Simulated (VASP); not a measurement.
# Ti24O49 (a cell with a defect) in VASP: single point with PBEsol

Aim: the single point of Ti24O49 (a cell with a defect) with PBEsol.

All numbers are computed with VASP 6.6.1; they aren't measurements. Logs are shortened: lines on timing, memory, paths and dates and some standing lists are left out, and cuts for length are marked.

## Step 1: The cell of the first run

The cell holds a defect, 73 atoms: a = 9.183 Å, b = 9.183 Å, c = 8.817 Å, α = 90.00°, β = 90.00°, γ = 90.00°.

## Step 2: Single point, PBEsol

INCAR

```
PREC = Accurate
ENCUT = 520
EDIFF = 1E-6
ISMEAR = -1
SIGMA = 0.05
LREAL = Auto
LASPH = True
NELM = 120
ALGO = Normal
ISIF = 2
LWAVE = False
LCHARG = False
GGA = PS
NBANDS = 333
NELECT = 584.0
ISYM = 0
GGA_COMPAT = False
```

KPOINTS

```
Automatic mesh
0
Gamma
  1 1 1
  0.25 0.25 0.25
```

POSCAR

```
Ti24O49
1.0
    9.1828280000      0.0000000000      0.0000000000
    0.0000000000      9.1828280000      0.0000000000
    0.0000000000      0.0000000000      8.8166120000
Ti O
24 49
Direct
    0.0107600000      0.9971930000      0.0025710000
    0.0003770000      0.9913700000      0.3388120000
    0.9819270000      0.0010560000      0.6642590000
    0.9958650000      0.4983090000      0.0059640000
    0.9657850000      0.5011830000      0.3412670000
    0.0196710000      0.5025860000      0.6739800000
    0.4890120000      0.0032230000      0.0021990000
    0.4992530000      0.0103410000      0.3392760000
    0.5169130000      0.9985150000      0.6647500000
    0.5037510000      0.5010290000      0.0051650000
    0.5339140000      0.5000200000      0.3414940000
    0.4799050000      0.4983140000      0.6736250000
    0.2497770000      0.2678170000      0.1684850000
    0.2413060000      0.2500550000      0.4938180000
    0.2469970000      0.2390430000      0.8305520000
    0.2506000000      0.7323730000      0.1681920000
    0.2577880000      0.7510080000      0.4934360000
    0.2520710000      0.7613910000      0.8309280000
    0.7531610000      0.2315640000      0.1591500000
    0.7500180000      0.2852610000      0.4915180000
    0.7475630000      0.2523850000      0.8264700000
    0.7461890000      0.7701250000      0.1594100000
    0.7498920000      0.7162320000      0.4917790000
    0.7520880000      0.7463690000      0.8275710000
    0.1498160000      0.1519060000      0.0023780000
    0.1489360000      0.1529620000      0.3326970000
    0.1492980000      0.1504780000      0.6665040000
    0.1517800000      0.6533290000      0.0008570000
    0.1548230000      0.6514340000      0.3351230000
    0.1691160000      0.6458760000      0.6728470000
    0.6500390000      0.1545180000      0.9912610000
    0.6511030000      0.1592210000      0.3343140000
    0.6583940000      0.1540860000      0.6637870000
    0.6521970000      0.6541320000      0.0009840000
    0.6241010000      0.6866250000      0.3158580000
    0.6501160000      0.6465180000      0.6645890000
    0.3478410000      0.3475170000      0.0008720000
    0.3451010000      0.3489120000      0.3349820000
    0.3306760000      0.3546790000      0.6727080000
    0.3501910000      0.8481990000      0.0025850000
    0.3501980000      0.8479070000      0.3328880000
    0.3501460000      0.8504500000      0.6665840000
    0.8483130000      0.3460720000      0.0009370000
    0.8757210000      0.3140680000      0.3154260000
    0.8494810000      0.3540890000      0.6648430000
    0.8493270000      0.8462950000      0.9909580000
    0.8488920000      0.8409750000      0.3343290000
    0.8409320000      0.8466630000      0.6638850000
    0.0959460000      0.4087040000      0.1698000000
    0.0904610000      0.4013860000      0.4988260000
    0.0964090000      0.4011850000      0.8421160000
    0.1002070000      0.9005310000      0.1668210000
    0.0973450000      0.8999290000      0.5009400000
    0.0975650000      0.8995460000      0.8306490000
    0.6038500000      0.4007200000      0.1685630000
    0.5633310000      0.3740550000      0.5176020000
    0.5963210000      0.4028660000      0.8325520000
    0.6045900000      0.9198710000      0.1599240000
    0.5989750000      0.9059450000      0.4978650000
    0.5962760000      0.9017680000      0.8328240000
    0.3992700000      0.1000810000      0.1667520000
    0.4016520000      0.1005720000      0.5008720000
    0.4021660000      0.1012480000      0.8306640000
    0.4041630000      0.5919720000      0.1697680000
    0.4090380000      0.5992580000      0.4986580000
    0.4034110000      0.5992690000      0.8422800000
    0.8949380000      0.0807500000      0.1601320000
    0.9006530000      0.0950960000      0.4978480000
    0.9028370000      0.0984930000      0.8327130000
    0.8963370000      0.6001310000      0.1683770000
    0.9364760000      0.6267000000      0.5176760000
    0.9034820000      0.5978000000      0.8325270000
    0.7501930000      0.5001370000      0.4167190000
```

Potentials or basis: VASP PAW PBE potentials, release 64 (Ti_sv, O).

Run with:

```console
cat potpaw_PBE.64/Ti_sv/POTCAR potpaw_PBE.64/O/POTCAR > POTCAR
mpirun -np 1 vasp_std > vasp.out
```

OUTCAR:

```text
PREC = Accurate
   ENCUT = 520
   EDIFF = 1E-6
   ISMEAR = -1
   LREAL = Auto
   LASPH = True
   NELM = 120
   ISIF = 2
   GGA = PS
   NELECT = 584.0
   ISYM = 0

 ion  position               nearest neighbor table
   1  0.011  0.997  0.003-  52 1.89  25 1.91  67 1.91  54 1.93  69 2.02  46 2.03
   2  0.000  0.991  0.339-  53 1.88  68 1.93  52 1.96  47 1.96  26 2.02  67 2.02   3 2.88
   3  0.982  0.001  0.664-  68 1.86  69 1.88  48 1.92  53 2.01  54 2.04  27 2.06   2 2.88
   4  0.996  0.498  0.006-  49 1.90  51 1.93  70 1.94  43 1.95  72 1.97  28 2.02
   5  0.966  0.501  0.341-  70 1.89  44 1.92  71 1.95  50 2.02  73 2.09  49 2.11  29 2.22
   6  0.020  0.503  0.674-  51 1.89  30 1.90  50 1.92  71 1.94  72 1.96  45 2.08
   7  0.489  0.003  0.002-  61 1.89  58 1.91  40 1.91  63 1.93  60 2.02  31 2.03
   8  0.499  0.010  0.339-  62 1.88  59 1.93  32 1.95  61 1.96  41 2.03  58 2.03   9 2.88
   9  0.517  0.999  0.665-  59 1.86  60 1.88  33 1.93  62 2.02  63 2.03  42 2.05   8 2.88
  10  0.504  0.501  0.005-  64 1.91  66 1.93  55 1.94  34 1.96  57 1.96  37 2.01
  11  0.534  0.500  0.341-  55 1.89  35 1.92  56 1.95  65 2.02  73 2.09  64 2.10  38 2.22
  12  0.480  0.498  0.674-  66 1.89  39 1.90  65 1.91  56 1.94  57 1.97  36 2.07
  13  0.250  0.268  0.168-  38 1.86  37 1.88  49 1.92  26 2.02  25 2.03  61 2.06  14 2.87
  14  0.241  0.250  0.494-  26 1.88  38 1.92  50 1.96  27 1.97  62 2.01  39 2.02  13 2.87
  15  0.247  0.239  0.831-  27 1.89  63 1.91  39 1.91  25 1.93  37 2.03  51 2.03
  16  0.251  0.732  0.168-  29 1.87  28 1.88  64 1.91  41 2.02  40 2.02  52 2.07  17 2.87
  17  0.258  0.751  0.493-  41 1.87  29 1.92  65 1.97  42 1.97  53 2.01  30 2.02  16 2.87
[... 53 lines left out ...]
  71  0.936  0.627  0.518-  23 1.91   6 1.94   5 1.95
  72  0.903  0.598  0.833-  24 1.95   6 1.96   4 1.97
  73  0.750  0.500  0.417-  20 2.08   5 2.09  23 2.09  11 2.09

IMPORTANT INFORMATION: All symmetrisations will be switched off!
NOSYMM: (Re-)initialisation of all symmetry stuff for point group C_1.

----------------------------------------------------------------------------------------

                                     Primitive cell

  volume of cell :     743.4549

  direct lattice vectors                    reciprocal lattice vectors
     9.182828000  0.000000000  0.000000000     0.108898914  0.000000000  0.000000000
     0.000000000  9.182828000  0.000000000     0.000000000  0.108898914  0.000000000
     0.000000000  0.000000000  8.816612000     0.000000000  0.000000000  0.113422253

  length of vectors
     9.182828000  9.182828000  8.816612000     0.108898914  0.108898914  0.113422253

  position of ions in fractional coordinates (direct lattice)
     0.010760000  0.997193000  0.002571000
     0.000377000  0.991370000  0.338812000
     0.981927000  0.001056000  0.664259000
     0.995865000  0.498309000  0.005964000
     0.965785000  0.501183000  0.341267000
[... 205 lines left out ...]
   PSTRESS=    0.0 pullay stress
   NELECT =     584.0000    total number of electrons
   NUPDOWN=      -1.0000    fix difference up-down
   EMIN   =  10.00;   EMAX   =-10.00  energy-range for DOS
   EFERMI =   0.00;   METHOD = LEGACY
   ISMEAR =    -1;   SIGMA  =   0.05  broadening in eV -4-tet -1-fermi 0-gaus
   EFERMI_NEDOS =   21; number of points for ismear=-14 and -15
   IALGO  =     38    algorithm
   IMIX   =      4    mixing-type and parameters
     AMIX     =   0.40;   BMIX     =  1.00
     AMIX_MAG =   1.60;   BMIX_MAG =  1.00
  volume/ion in A,a.u.               =      10.18        68.73
  Fermi-wavevector in a.u.,A,eV,Ry     =   1.510524  2.854476 31.044170  2.281682
  Thomas-Fermi vector in A             =   2.620702
   LORBIT       =      0    0 simple, 1 ext, 2 COOP (PROOUT), +10 PAW based schemes
   GGA     = PS    functional components
   LHFCALC =     F    Hartree Fock is set to
   AEXX    =    0.0000 exact exchange contribution
   IVDW    =     0    specifies the selected vdW correction
   LEPSILON=     F    determine dielectric tensor
   LRPA    =     F    only Hartree local field effects (RPA)
 non-spin polarized calculation
  energy-cutoff  :      520.00
  volume of cell :      743.45
 maximum number of plane-waves:     20027
 NGX is ok and might be reduce to    70

 number of electron     584.0000016 magnetization

 Free energy of the ion-electron system (eV)
  ---------------------------------------------------
  ext. energy  EPLUGINS =         0.00000000
  ---------------------------------------------------
  free energy    TOTEN  =      -664.67113732 eV

  energy without entropy =     -664.67113732  energy(sigma->0) =     -664.67113732

 E-fermi :   5.8337     XC(G=0): -11.8455

 val. band max:        4.7313645384   @ k =  -0.2500  -0.2500   0.2500
 cond. band min:       6.9479810522   @ k =   0.2500  -0.2500   0.2500
 fundamental gap:      2.2166165138
 Fermi energy:         5.8336692153

 k-point     1 :       0.2500    0.2500    0.2500
  band No.  band energies     occupation
      1     -51.6500      2.00000
      2     -51.6471      2.00000
      3     -51.6429      2.00000
      4     -51.6399      2.00000
      5     -51.6385      2.00000
      6     -51.6343      2.00000
[... 1217 lines left out ...]
    303       7.4048      0.00000
    304       7.4244      0.00000
 [bands above 304 left out]

------------------------ aborting loop because EDIFF is reached ----------------------------------------

  FORCE on cell =-STRESS in cart. coord.  units (eV):
  Direction    XX          YY          ZZ          XY          YZ          ZX
  --------------------------------------------------------------------------------------
  -------------------------------------------------------------------------------------
  Total       27.3553018     27.4921261     30.3398213     -0.3699851      0.0255346     -0.0116208
  in kB       58.9518535     59.2467159     65.3836217     -0.7973337      0.0550281     -0.0250433
  external PRESSURE =      61.1940637 kB  Pullay stress =       0.0000000 kB

 VOLUME and BASIS-vectors are now :
 -----------------------------------------------------------------------------
  energy-cutoff  :      520.00
  volume of cell :      743.45
      direct lattice vectors                 reciprocal lattice vectors
     9.182828000  0.000000000  0.000000000     0.108898914  0.000000000  0.000000000
     0.000000000  9.182828000  0.000000000     0.000000000  0.108898914  0.000000000
     0.000000000  0.000000000  8.816612000     0.000000000  0.000000000  0.113422253

 POSITION                                       TOTAL-FORCE (eV/Angst)
 -----------------------------------------------------------------------------------
      0.09881      9.15705      0.02267        -0.008481     -0.000607     -0.029458
      0.00346      9.10358      2.98717        -0.026295      0.001070     -0.034545
      9.01687      0.00970      5.85651         0.040072     -0.012257      0.022373
      9.14486      4.57589      0.05258         0.019991      0.005586     -0.019453
      8.86864      4.60228      3.00882         0.053779     -0.011200      0.034165
      0.18064      4.61516      5.94222        -0.031892      0.009958     -0.041219
[... 65 lines left out ...]
      8.29652      5.48949      7.34007         0.007533      0.008732     -0.008324
      6.88889      4.59267      3.67405        -0.023219      0.035929     -0.000620
 -----------------------------------------------------------------------------------
    total drift:                               -0.031008      0.033452      0.026141

  FREE ENERGIE OF THE ION-ELECTRON SYSTEM (eV)
  ---------------------------------------------------
  free  energy   TOTEN  =      -664.6711373228 eV

  energy  without entropy=     -664.6711373215  energy(sigma->0) =     -664.67113732
```

Run time: 86 min. Hardware: 1 thread of Oxide Virtual Turin-like, shared host; peak memory 1 GiB.

Results:

- Free energy: -664.6711 eV
- Largest force: 0.109 eV/Å

Forces on the atoms (eV/Å):
```
Ti  -0.008 -0.001 -0.029
Ti  -0.026  0.001 -0.035
Ti   0.040 -0.012  0.022
Ti   0.020  0.006 -0.019
Ti   0.054 -0.011  0.034
Ti  -0.032  0.010 -0.041
Ti  -0.006  0.019 -0.017
Ti   0.014 -0.018 -0.040
Ti  -0.041  0.017 -0.002
Ti  -0.005  0.003 -0.005
Ti  -0.042 -0.003 -0.013
Ti   0.031 -0.020 -0.001
Ti  -0.007 -0.051 -0.035
Ti  -0.022  0.008  0.047
Ti   0.012  0.025  0.041
Ti   0.009  0.039 -0.003
Ti   0.016  0.010  0.054
Ti  -0.012 -0.041  0.016
Ti  -0.016 -0.019 -0.007
Ti   0.016 -0.106  0.019
Ti   0.039  0.042  0.048
Ti   0.041 -0.014 -0.002
Ti   0.001  0.053  0.034
Ti  -0.038 -0.010  0.011
O   -0.024  0.019  0.017
O   -0.014 -0.025 -0.032
O   -0.034 -0.052 -0.013
O   -0.022 -0.017 -0.025
O   -0.046 -0.046  0.007
O    0.001 -0.031 -0.005
O   -0.022 -0.039 -0.019
O   -0.030  0.021  0.017
O   -0.037 -0.020 -0.036
O   -0.028 -0.014 -0.003
O   -0.046  0.025 -0.026
O   -0.032 -0.023  0.027
O    0.034  0.007 -0.015
O    0.034  0.055  0.025
O    0.000  0.024 -0.014
O    0.014  0.009  0.009
O    0.046  0.027 -0.041
O    0.031  0.034 -0.004
O   -0.013  0.021 -0.010
O    0.056 -0.006 -0.018
O    0.032  0.032  0.018
O    0.025  0.031 -0.008
O    0.014  0.027  0.011
O    0.020 -0.003 -0.026
O    0.001  0.013  0.011
O    0.029 -0.008 -0.020
O    0.017 -0.034  0.024
O    0.031 -0.048  0.013
O    0.012 -0.022  0.016
O   -0.006  0.023 -0.023
O    0.031 -0.040 -0.018
O   -0.021  0.012  0.009
O   -0.008 -0.019 -0.010
O   -0.017 -0.004  0.044
O    0.033 -0.076 -0.019
O    0.043 -0.016  0.016
O   -0.026  0.046  0.010
O    0.008  0.033  0.025
O    0.000 -0.029 -0.019
O   -0.008 -0.020  0.012
O   -0.018  0.002 -0.011
O   -0.012  0.047  0.014
O    0.016  0.001  0.023
O   -0.033  0.057 -0.020
O   -0.022  0.023  0.020
O   -0.042  0.027 -0.020
O    0.011  0.006  0.020
O    0.008  0.009 -0.008
O   -0.023  0.036 -0.001
```

Caveat: the cell carries a net charge on a neutralising background, which shifts energy and pressure; the cell is charged against a uniform background, so pressure and absolute levels hang on convention; the PAW data sets were made with another functional, which shifts forces and pressure a little.
